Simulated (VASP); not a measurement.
# ZnCu (Pm-3m) in VASP: notebook, part 2 of 2

VASP 6.6.1. The steps go on from the part before.

### Step 3. Relaxation of cell and atoms, PBE+D3(BJ)

This run uses another cell than the first one, of 13.01 Å³/atom.

Contents of INCAR:

```
SYSTEM = ZnCu
ALGO     = Fast           ! electronic algorithm
EDIFF    = 1E-6           ! SCF threshold, eV
EDIFFG   = -0.005         ! ionic threshold
ENCUT    = 600            ! plane-wave cutoff, eV
GGA      = PE             ! functional
IBRION   = 2              ! ionic algorithm
ISIF     = 3              ! what is computed and relaxed
ISMEAR   = 0              ! smearing method
IVDW     = 12             ! dispersion correction
LASPH    = .TRUE.         ! aspherical terms in the spheres
LCHARG   = .FALSE.        ! write CHGCAR
LREAL    = .FALSE.        ! projectors in reciprocal space
LWAVE    = .FALSE.        ! write WAVECAR
NELM     = 100            ! most SCF steps
NSW      = 70             ! ionic steps
PREC     = Accurate       ! precision mode
SIGMA    = 0.1            ! smearing width, eV
```

Contents of KPOINTS:

```
k-points
0
G
  14 14 14
  0 0 0
```

Contents of POSCAR:

```
ZnCu
1.0
    2.9631826013      0.0000000000      0.0000000000
    0.0000000000      2.9631826013      0.0000000000
    0.0000000000      0.0000000000      2.9631826013
Zn Cu
1 1
Direct
    0.5000000000      0.5000000000      0.5000000000
    0.0000000000      0.0000000000      0.0000000000
```

Potentials or basis: VASP PAW PBE potentials, release 64 (Zn, Cu).

On the command line:

```
cat potpaw_PBE.64/Zn/POTCAR potpaw_PBE.64/Cu/POTCAR > POTCAR
mpirun -np 1 vasp_std > vasp.out
```

OUTCAR:

```text
SYSTEM = ZnCu
   EDIFF = 1E-6
   EDIFFG = -0.005
   ENCUT = 600
   GGA = PE
   IBRION = 2
   ISIF = 3
   ISMEAR = 0
   IVDW = 12
   LASPH = .TRUE.
   LREAL = .FALSE.
   NELM = 100
   NSW = 70
   PREC = Accurate
 IVDW          = 12

 ion  position               nearest neighbor table
   1  0.500  0.500  0.500-   2 2.57   2 2.57   2 2.57   2 2.57   2 2.57   2 2.57   2 2.57   2 2.57

   2  0.000  0.000  0.000-   1 2.57   1 2.57   1 2.57   1 2.57   1 2.57   1 2.57   1 2.57   1 2.57

  LATTYP: Found a simple cubic cell.
 ALAT       =     2.9631826013

  Lattice vectors:

 A1 = (   2.9631826013,   0.0000000000,   0.0000000000)
 A2 = (   0.0000000000,   2.9631826013,   0.0000000000)
 A3 = (   0.0000000000,   0.0000000000,   2.9631826013)

Analysis of symmetry for initial positions (statically):
=====================================================================
 Subroutine PRICEL returns:
 Original cell was already a primitive cell.

 Routine SETGRP: Setting up the symmetry group for a
 simple cubic supercell.

 Subroutine GETGRP returns: Found 48 space group operations
 (whereof 48 operations were pure point group operations)
 out of a pool of 48 trial point group operations.

The static configuration has the point symmetry O_h .

Analysis of symmetry for dynamics (positions and initial velocities):
=====================================================================
 Subroutine PRICEL returns:
 Original cell was already a primitive cell.

 Routine SETGRP: Setting up the symmetry group for a
 simple cubic supercell.

 Subroutine GETGRP returns: Found 48 space group operations
 (whereof 48 operations were pure point group operations)
[... 156 lines left out ...]

 Edisp (eV)   -0.99471

 E8    (eV) :    -0.4219
[... 151 lines left out ...]
--------------------------------------- Ionic step        5  -------------------------------------------

 number of electron      22.9999985 magnetization

 Free energy of the ion-electron system (eV)
  ---------------------------------------------------
  ext. energy  EPLUGINS =         0.00000000
  ---------------------------------------------------
  free energy    TOTEN  =        -4.98989283 eV

  energy without entropy =       -4.98843803  energy(sigma->0) =       -4.98916543

 E-fermi :   5.8528     XC(G=0): -12.5697

 val. band max:        5.7347612769   @ k =   0.5000   0.5000   0.2143
 cond. band min:       5.8667611383   @ k =   0.4286   0.3571   0.2143
 fundamental gap:      0.1319998613
 Fermi energy:         5.8527734097

 k-point     1 :       0.0000    0.0000    0.0000
  band No.  band energies     occupation
      1      -4.7413      2.00000
      2      -2.1234      2.00000
      3      -2.1234      2.00000
      4      -1.3776      2.00000
      5      -1.3776      2.00000
      6      -1.3776      2.00000
      7       2.1653      2.00000
      8       2.1653      2.00000
      9       3.0446      2.00000
     10       3.0446      2.00000
     11       3.0446      2.00000
     12      12.1716      0.00000
     13      12.1716      0.00000
     14      12.1716      0.00000
[... 401 lines left out ...]
      2      -1.9150      2.00000
      3      -1.6518      2.00000
      4      -1.5553      2.00000
      5      -1.4313      2.00000
      6      -0.9360      2.00000
      7       1.8721      2.00000
      8       2.2639      2.00000
      9       2.6145      2.00000
     10       2.6693      2.00000
     11       2.9475      2.00000
     12       5.2952      2.00000
     13      10.4462      0.00000
     14      15.5645      0.00000
     15      16.3315      0.00000

 [... further k-points ...]

------------------------ aborting loop because EDIFF is reached ----------------------------------------

 Edisp (eV)   -1.04624

 E8    (eV) :    -0.4442
[... 25 lines left out ...]
  FREE ENERGIE OF THE ION-ELECTRON SYSTEM (eV)
  ---------------------------------------------------
  free  energy   TOTEN  =        -6.0361292238 eV

  energy  without entropy=       -6.0346744221  energy(sigma->0) =       -6.03540182

 reached required accuracy - stopping structural energy minimisation
```

CONTCAR:

```text
ZnCu
   1.00000000000000
     2.9158308615821271   -0.0000000000000000   -0.0000000000000000
     0.0000000000000000    2.9158308615821271    0.0000000000000000
     0.0000000000000000    0.0000000000000000    2.9158308615821271
  Zn              Cu
     1     1
Direct
     0.5000000000000000    0.5000000000000000    0.5000000000000000
     0.0000000000000000    0.0000000000000000    1.0000000000000000

  0.00000000E+00  0.00000000E+00  0.00000000E+00
  0.00000000E+00  0.00000000E+00  0.00000000E+00
```

It took 2.1 min on 1 thread of Intel Xeon (Emerald Rapids), shared host; peak memory 0.2 GiB.

What came out:

- Free energy: -6.0361 eV
- Relaxed volume: 12.40 Å³/atom
- Relaxed cell: a = 2.916 Å, b = 2.916 Å, c = 2.916 Å, α = 90.00°, β = 90.00°, γ = 90.00°
- Space group after relaxing (to 0.1 Å): Pm-3m (No. 221)
- Energy gained by relaxing: 12.2 meV/atom
- Ionic steps: 5
- Pressure after relaxing: 0.0 GPa
- Band gap on the k mesh: zero (an odd number of electrons rules out a gap without spin polarisation)
- Dispersion energy per atom: -0.523 eV

Step by step:
```tsv
step	energy change (eV)	largest force (eV/Å)	pressure (GPa)	volume (Å³)
1	0.0000	0.0000	-5.95	26.02
2	-0.0197	0.0000	3.11	24.24
3	-0.0243	0.0000	0.17	24.76
4	-0.0243	0.0000	-0.29	24.79
5	-0.0243	0.0000	-0.03	24.79
```

Final structure:
```xyz
2
Lattice="2.9158 0.0000 0.0000 0.0000 2.9158 0.0000 0.0000 0.0000 2.9158" Properties=species:S:1:pos:R:3 pbc="T T T"
Zn    1.4579    1.4579    1.4579
Cu    0.0000    0.0000    2.9158
```

The gap in the log of VASP goes by the Fermi energy; the results here count the filled bands.